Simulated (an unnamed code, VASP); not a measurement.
**Two plane-wave programs on Cu**

```
Cu
1.0
     2.69022    0.00000    0.00000
    -1.34511    2.32979    0.00000
     0.00000    0.00000    4.40160
Cu
2
Direct
  0.33333 0.66667 0.25000
  0.66667 0.33333 0.75000
```

Alike in both runs: task relaxation of cell and atoms; functional PBEsol; k mesh 12 × 12 × 4; occupations gaussian, width 0.1 eV; no spin polarisation.

|  | VASP | unnamed code |
| --- | --- | --- |
| version | VASP 6.6.1 | unnamed code |
| potentials or method | VASP PAW PBE potentials, release 64 (Cu), cutoff 600 eV | scalar-relativistic, plane waves, PAW |
| valence electrons in the cell | 22 | 38 |

The unnamed code gave:

| Property | Result |
| --- | --- |
| gap on the k mesh at the Fermi level, each at its own relaxed structure (eV) | none |
| relaxed volume (Å³/atom) | 11.34 |
| relaxed cell length with the largest relative difference (Å) | 4.112 |

Question: Estimate VASP's values.

Answer: gap on the k mesh at the Fermi level, each at its own relaxed structure (eV): none; relaxed volume (Å³/atom): 11.36; relaxed cell length with the largest relative difference (Å): 4.120.

VASP's potentials were made for PBE, not for PBEsol. A gap of «none» marks a metal or a gap that the smearing closes. VASP's potentials hold 22 valence electrons a cell and the unnamed code's 38, so a difference there can come from the potentials and not from the codes.

Noted on VASP's run: the volume moved by over 15 %.

How long it took:

- unnamed code: 6.5 s of wall time on 1 thread of an Intel Xeon Platinum 8488C (Sapphire Rapids), started by `dft run input.yaml --threads 1 --pin off --max-ram 2560MiB --backend cpu --events-out ev --progress --plain --runs-dir out`.

Each run was timed once on a host shared with other jobs, which can slow it. The unnamed code's time covers its whole relaxation, of 5 steps. The unnamed code was a development build.
